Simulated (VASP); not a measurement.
A run of VASP 6.6.1 is set up as follows.

Contents of INCAR:

```
SYSTEM = Er2O
PREC     = Accurate       ! precision mode
ENCUT    = 600            ! plane-wave cutoff, eV
EDIFF    = 1E-6           ! SCF threshold, eV
ISMEAR   = 0              ! smearing method
SIGMA    = 0.1            ! smearing width, eV
LREAL    = .FALSE.        ! projectors in reciprocal space
LASPH    = .TRUE.         ! aspherical terms in the spheres
NELM     = 200            ! most SCF steps
ALGO     = Normal         ! electronic algorithm
ISIF     = 2              ! what is computed and relaxed
LWAVE    = .FALSE.        ! write WAVECAR
LCHARG   = .TRUE.         ! write CHGCAR
GGA      = PE             ! functional
LELF     = .TRUE.         ! ELF
LVHAR    = .TRUE.       
NBANDS   = 19             ! bands
GGA_COMPAT= .FALSE.      
LMAXMIX  = 6              ! l up to which the mixer works
```

KPOINTS

```
Automatic mesh
0
G
  14 14 14
  0 0 0
```

POSCAR

```
Er2O
1.0
    0.0000000000      3.0054967702      3.0054967702
    3.0054967702      0.0000000000      3.0054967702
    3.0054967702      3.0054967702      0.0000000000
Er O
2 1
Direct
    0.7500000000      0.7500000000      0.7500000000
    0.2500000000      0.2500000000      0.2500000000
    0.5000000000      0.5000000000      0.5000000000
```

Potentials or basis: VASP PAW PBE potentials, release 64 (Er_3, O), 4f in core.

The run is started by

```bash
$ cat potpaw_PBE.64/Er_3/POTCAR potpaw_PBE.64/O/POTCAR > POTCAR
$ mpirun -np 1 vasp_std > vasp.out
```

Problem. What does it give for the band gap on the k mesh?

Solution. Zero (bands 12 and 13 overlap by 2.36 eV).

Problem. What does it give for the pressure?

Solution. 0.3 GPa.

Caveat: spin-orbit coupling is left out, which moves the levels of the heavy elements; the 4f electrons are frozen in the core, so they carry no moment and show no levels; the run has no spin polarisation. Spin polarisation is off, so any magnetic state and its effect on volume and gap are missing.

Timing: the PBE single point behind this (3 atoms in its input) took 1.7 min on one MPI rank of Intel Xeon Platinum 8375C (Ice Lake). The host was shared, so the time is rough.
